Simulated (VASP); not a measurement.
# Pt (P6_3/mmc) in VASP: further runs, part 2 of 2

VASP 6.6.1.

### Step 4. Single point, PBEsol

This run uses another cell than the first one, of 19.85 Å³/atom.

Contents of INCAR:

```
SYSTEM = Pt
PREC = Accurate ; ENCUT = 520
EDIFF = 1E-6 ; ISMEAR = 0
SIGMA = 0.1 ; LREAL = .FALSE.
LASPH = .TRUE. ; NELM = 80
ALGO = Normal ; ISIF = 2
LWAVE = .FALSE. ; LCHARG = .FALSE.
GGA = PS ; NBANDS = 28
```

Contents of KPOINTS:

```
Automatic mesh
0
G
  6 6 4
  0 0 0
```

Contents of POSCAR:

```
Pt
1.0
    4.2994173045      0.0000000000      0.0000000000
   -2.1497086523      3.7234046072      0.0000000000
    0.0000000000      0.0000000000      4.9591266971
Pt
4
Direct
    0.0000000000      0.0000000000      0.2500000000
    0.0000000000      0.0000000000      0.7500000000
    0.3333333333      0.6666666667      0.7500000000
    0.6666666667      0.3333333333      0.2500000000
```

Potentials or basis: VASP PAW PBE potentials, release 64 (Pt).

Launch:

```bash
> cat potpaw_PBE.64/Pt/POTCAR > POTCAR
> mpirun -np 1 vasp_std > vasp.out
```

OUTCAR:

```text
SYSTEM = Pt
   PREC = Accurate
   ENCUT = 520
   EDIFF = 1E-6
   ISMEAR = 0
   LREAL = .FALSE.
   LASPH = .TRUE.
   NELM = 80
   ISIF = 2
   GGA = PS

 ion  position               nearest neighbor table
   1  0.000  0.000  0.250-   2 2.48   2 2.48   4 2.48   4 2.48   4 2.48
   2  0.000  0.000  0.750-   1 2.48   1 2.48   3 2.48   3 2.48   3 2.48
   3  0.333  0.667  0.750-   2 2.48   2 2.48   2 2.48
   4  0.667  0.333  0.250-   1 2.48   1 2.48   1 2.48

  LATTYP: Found a hexagonal cell.
 ALAT       =     4.2994173045
 C/A-ratio  =     1.1534415819

  Lattice vectors:

 A1 = (   4.2994173045,   0.0000000000,   0.0000000000)
 A2 = (  -2.1497086523,   3.7234046072,   0.0000000000)
 A3 = (   0.0000000000,   0.0000000000,   4.9591266971)

Analysis of symmetry for initial positions (statically):
=====================================================================
 Subroutine PRICEL returns:
 Original cell was already a primitive cell.

 Routine SETGRP: Setting up the symmetry group for a
 hexagonal supercell.

 Subroutine GETGRP returns: Found 24 space group operations
 (whereof 12 operations were pure point group operations)
 out of a pool of 24 trial point group operations.

[... 166 lines left out ...]

 val. band max:        6.7690861981   @ k =   0.1667   0.1667   0.0000
 cond. band min:       6.8125317705   @ k =   0.5000   0.0000   0.2500
 fundamental gap:      0.0434455725
 Fermi energy:         6.7727752147

 k-point     1 :       0.0000    0.0000    0.0000
  band No.  band energies     occupation
      1      -1.2475      2.00000
      2       0.6851      2.00000
      3       1.4832      2.00000
      4       1.8300      2.00000
      5       1.8300      2.00000
      6       3.1767      2.00000
[... 640 lines left out ...]
     27      18.9013      0.00000
     28      18.9013      0.00000

------------------------ aborting loop because EDIFF is reached ----------------------------------------

  FORCE on cell =-STRESS in cart. coord.  units (eV):
  Direction    XX          YY          ZZ          XY          YZ          ZX
  --------------------------------------------------------------------------------------
  -------------------------------------------------------------------------------------
  Total       -0.2252759     -0.2252759     -0.1867109      0.0000000      0.0000000      0.0000000
  in kB       -4.5464283     -4.5464283     -3.7681239      0.0000000      0.0000000      0.0000000
  external PRESSURE =      -4.2869935 kB  Pullay stress =       0.0000000 kB

 VOLUME and BASIS-vectors are now :
 -----------------------------------------------------------------------------
  energy-cutoff  :      520.00
  volume of cell :       79.39
      direct lattice vectors                 reciprocal lattice vectors
     4.299417305  0.000000000  0.000000000     0.232589658  0.134285702  0.000000000
    -2.149708652  3.723404607  0.000000000     0.000000000  0.268571403  0.000000000
     0.000000000  0.000000000  4.959126697     0.000000000  0.000000000  0.201648407

 POSITION                                       TOTAL-FORCE (eV/Angst)
 -----------------------------------------------------------------------------------
      0.00000      0.00000      1.23978        -0.000000     -0.000000     -0.000000
      0.00000      0.00000      3.71935         0.000000     -0.000000     -0.000000
     -0.00000      2.48227      3.71935        -0.000000      0.000000      0.000000
      2.14971      1.24113      1.23978         0.000000      0.000000     -0.000000
 -----------------------------------------------------------------------------------
    total drift:                               -0.000000      0.000000     -0.000000

  FREE ENERGIE OF THE ION-ELECTRON SYSTEM (eV)
  ---------------------------------------------------
  free  energy   TOTEN  =       -23.5095441877 eV

  energy  without entropy=      -23.4738625169  energy(sigma->0) =      -23.49170335
```

OSZICAR:

```text
N       E                     dE             d eps       ncg     rms          rms(c)
DAV:   1     0.219531072561E+03    0.21953E+03   -0.19905E+04  1176   0.133E+03
DAV:   2    -0.176582231227E+02   -0.23719E+03   -0.22565E+03  1336   0.281E+02
DAV:   3    -0.250923256471E+02   -0.74341E+01   -0.72533E+01  1332   0.466E+01
DAV:   4    -0.251703646565E+02   -0.78039E-01   -0.77955E-01  1292   0.500E+00
DAV:   5    -0.251714733889E+02   -0.11087E-02   -0.11087E-02  1268   0.649E-01    0.206E+01
DAV:   6    -0.237048553449E+02    0.14666E+01   -0.44280E+00  1264   0.137E+01    0.119E+01
DAV:   7    -0.238661172096E+02   -0.16126E+00   -0.20504E+00  1224   0.127E+01    0.716E+00
DAV:   8    -0.235288453283E+02    0.33727E+00   -0.14291E+00  1224   0.106E+01    0.344E+00
DAV:   9    -0.235102771135E+02    0.18568E-01   -0.58112E-02  1260   0.193E+00    0.384E-01
DAV:  10    -0.235095371101E+02    0.74000E-03   -0.24331E-03  1296   0.376E-01    0.760E-02
DAV:  11    -0.235095422630E+02   -0.51529E-05   -0.89728E-05  1272   0.607E-02    0.384E-02
DAV:  12    -0.235095444529E+02   -0.21899E-05   -0.14425E-05  1260   0.242E-02    0.122E-02
DAV:  13    -0.235095441877E+02    0.26519E-06   -0.11879E-06   724   0.663E-03
   1 F= -.23509544E+02 E0= -.23491703E+02  d E =-.356817E-01
```

stdout:

```text
POSCAR found type information on POSCAR Pt
 POSCAR found :  1 types and       4 ions
 scaLAPACK will be used
 -----------------------------------------------------------------------------
|                                                                             |
|                                                                             |
|     You enforced a specific xc type in the INCAR file but a different       |
|     I HOPE YOU KNOW WHAT YOU ARE DOING!                                     |
|                                                                             |
 -----------------------------------------------------------------------------

 LDA part: xc-table for (Slater+PW92), standard interpolation
 POSCAR, INCAR and KPOINTS ok, starting setup
 FFT: planning ... GRIDC
 FFT: planning ... GRID_SOFT
 FFT: planning ... GRID
 WAVECAR not read
 entering main loop
```

Wall time 21 s (1 thread of Intel Xeon Platinum 8559C (Emerald Rapids), shared host); peak memory 0.2 GiB.

What came out:

| Property | Result |
| --- | --- |
| Free energy | -23.5095 eV |
| Pressure | -0.4 GPa |
| Band gap on the k mesh | zero (bands 20 and 21 overlap by 1.66 eV) |

Caveat: the PAW data sets were made with another functional, which shifts forces and pressure a little; spin-orbit coupling is left out, which moves the levels of the heavy elements.

### Step 5. Relaxation of cell and atoms, PBEsol

Contents of INCAR:

```
SYSTEM = Pt
PREC = Accurate
ENCUT = 600
EDIFF = 1E-6
ISMEAR = 0
SIGMA = 0.1
LREAL = .False.
LASPH = .True.
NELM = 80
ALGO = Normal
ISIF = 3
LWAVE = .False.
LCHARG = .False.
GGA = PS
IBRION = 2
NSW = 90
EDIFFG = -0.04
```

Contents of KPOINTS:

```
Automatic mesh
0
Gamma
  6 6 2
  0 0 0
```

Contents of POSCAR:

```
Pt
1.0
    3.0691535342      0.0000000000      0.0000000000
   -1.5345767671      2.6579649287      0.0000000000
    0.0000000000      0.0000000000      8.3590766987
Pt
4
Direct
    0.0000000000      0.0000000000      0.2500000000
    0.0000000000      0.0000000000      0.7500000000
    0.3333333333      0.6666666667      0.7500000000
    0.6666666667      0.3333333333      0.2500000000
```

Launch:

```bash
> cat potpaw_PBE.64/Pt/POTCAR > POTCAR
> mpirun -np 1 vasp_std > vasp.out
```

Run time: 7.7 min. Hardware: 1 thread of Intel Xeon Platinum 8559C (Emerald Rapids), shared host; peak memory 0.24 GiB.

Results (log left out):

| Quantity | Value |
| --- | --- |
| Free energy | -23.8325 eV |
| Relaxed volume | 19.64 Å³/atom |
| Relaxed cell | a = 4.295 Å, b = 4.295 Å, c = 4.918 Å, α = 90.00°, β = 90.00°, γ = 120.00° |
| Space group after relaxing (to 0.1 Å) | P6_3/mmc (No. 194) |
| Pressure after relaxing | -0.1 GPa |
| Band gap on the k mesh | zero (bands 20 and 21 overlap by 1.68 eV) |

Stress tensor (GPa, compression positive):
```
-0.13  0.00  0.00
 0.00 -0.13  0.00
 0.00  0.00  0.05
```

Final structure:
```xyz
4
Lattice="4.2950 0.0000 0.0000 -2.1475 3.7196 0.0000 0.0000 0.0000 4.9181" Properties=species:S:1:pos:R:3 pbc="T T T"
Pt    0.0000    0.0000    1.2295
Pt    0.0000    0.0000    3.6886
Pt    0.0000    2.4797    3.6886
Pt    2.1475    1.2399    1.2295
```

Levels at points of the mesh, in eV from the Fermi level:
```tsv
k point	band 17	band 18	band 19	band 20	band 21	band 22
(0.00, 0.00, 0.00)	-0.49	-0.49	-0.19	-0.19	0.19	0.49
(0.50, 0.00, 0.00)	-0.32	-0.12	-0.06	0.32	0.89	1.29
(0.00, 0.00, 0.50)	-1.07	-1.07	-0.85	-0.85	-0.85	-0.85
(0.50, 0.00, 0.50)	-0.56	-0.56	-0.16	-0.16	-0.10	-0.10
```

Caveat: the k points lie up to 0.64 Å⁻¹ apart in the final cell, too coarse for converged energies and pressures of a metal; the volume moved by over 15 % at a fixed basis, so the end points are rough; the PAW data sets were made with another functional, which shifts forces and pressure a little; spin-orbit coupling is left out, which moves the levels of the heavy elements.

### Step 6. The runs side by side

| task | cell | k mesh | cutoff (eV) | gap on the mesh (eV) | pressure (GPa) |
| --- | --- | --- | --- | --- | --- |
| single point | a = 3.069, b = 3.069, c = 8.359 Å, angles 90.0, 90.0, 120.0°, 4 atoms | 6 × 6 × 2 | 520 | none | 353.1 |
| single point | a = 4.301, b = 4.301, c = 4.925 Å, angles 90.0, 90.0, 120.0°, 4 atoms | 6 × 6 × 2 | 520 | none | -0.5 |
| single point | a = 4.299, b = 4.299, c = 4.959 Å, angles 90.0, 90.0, 120.0°, 4 atoms | 6 × 6 × 4 | 520 | none | -0.4 |
| relaxation of cell and atoms | relaxed from a = 3.069, b = 3.069, c = 8.359 Å, angles 90.0, 90.0, 120.0°, 4 atoms | 6 × 6 × 2 | 600 | none | -0.1 |

Alike in all rows: level PBEsol; potentials or basis VASP PAW PBE potentials, release 64 (Pt); no spin polarisation; smearing gaussian 0.1 eV.

Caveats: some runs use coarse meshes; the PAW data sets were made with another functional, which shifts forces and pressure a little; spin-orbit coupling is left out, which moves the levels of the heavy elements; atoms lie so close that the PAW spheres overlap strongly, which falsifies energies and pressures (at least some runs); the volume moved by over 15 % at a fixed basis, so the end points are rough (at least some runs).

Total energies depend on the potentials used, so only differences within one code and one set of settings carry meaning.

The gap in the log of VASP goes by the Fermi energy; the results here count the filled bands.